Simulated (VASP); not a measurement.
Wanted: the native input for a VASP 6.6.1 run.

* Task: single point
* Functional: PBE
* Dispersion: D3(BJ)
* Potentials or basis: VASP PAW PBE potentials, release 64 (Al, N)
* Cutoff: 520 eV
* k mesh: 9 × 9 × 1
* Occupations: gaussian, width 0.05 eV
* Spin: no spin polarisation
* Dipole correction: yes
* Further INCAR settings: ALGO = Normal; EDIFF = 1e-06; NBANDS = 16; NELMDL = -8

The structure of AlN lies in POSCAR:

```
AlN
1.0
    3.1210849907      0.0000000000      0.0000000000
   -1.5605424954      2.7029388893      0.0000000000
    0.0000000000      0.0000000000     17.5000000000
Al N
2 2
Direct
    0.3333333333      0.6666666667      0.2571428571
    0.8888888889      0.1111111111      0.5257142857
    0.6666666667      0.3333333333      0.2571428571
    0.5555555556      0.4444444444      0.5257142857
```

The input as run:

INCAR

```
SYSTEM = AlN
PREC     = Accurate       ! precision mode
ENCUT    = 520            ! plane-wave cutoff, eV
EDIFF    = 1E-6           ! SCF threshold, eV
ISMEAR   = 0              ! smearing method
SIGMA    = 0.05           ! smearing width, eV
LREAL    = .False.        ! projectors in reciprocal space
LASPH    = .True.         ! aspherical terms in the spheres
NELM     = 120            ! most SCF steps
ALGO     = Normal         ! electronic algorithm
ISIF     = 2              ! what is computed and relaxed
LWAVE    = .False.        ! write WAVECAR
LCHARG   = .False.        ! write CHGCAR
LDIPOL   = .True.       
IDIPOL   = 3            
DIPOL    = 0.5 0.5 0.391
GGA      = PE             ! functional
IVDW     = 12             ! dispersion correction
NBANDS   = 16             ! bands
GGA_COMPAT= .False.      
NELMDL   = -8
```

KPOINTS

```
Automatic mesh
0
Gamma
  9 9 1
  0 0 0
```

Potentials or basis: VASP PAW PBE potentials, release 64 (Al, N).

Command:

```bash
$ cat potpaw_PBE.64/Al/POTCAR potpaw_PBE.64/N/POTCAR > POTCAR
$ mpirun -np 1 vasp_std > vasp.out
```

It gave:

| Property | Result |
| --- | --- |
| Largest force | 0.056 eV/Å |
| Band gap on the k mesh | 2.52 eV, indirect (least direct gap 3.27 eV) |
| Dispersion energy per atom | -0.111 eV |

It took 50 s on 1 thread of Intel(R) Xeon(R) 6975P-C (Granite Rapids) (shared host), peak memory 0.28 GiB.
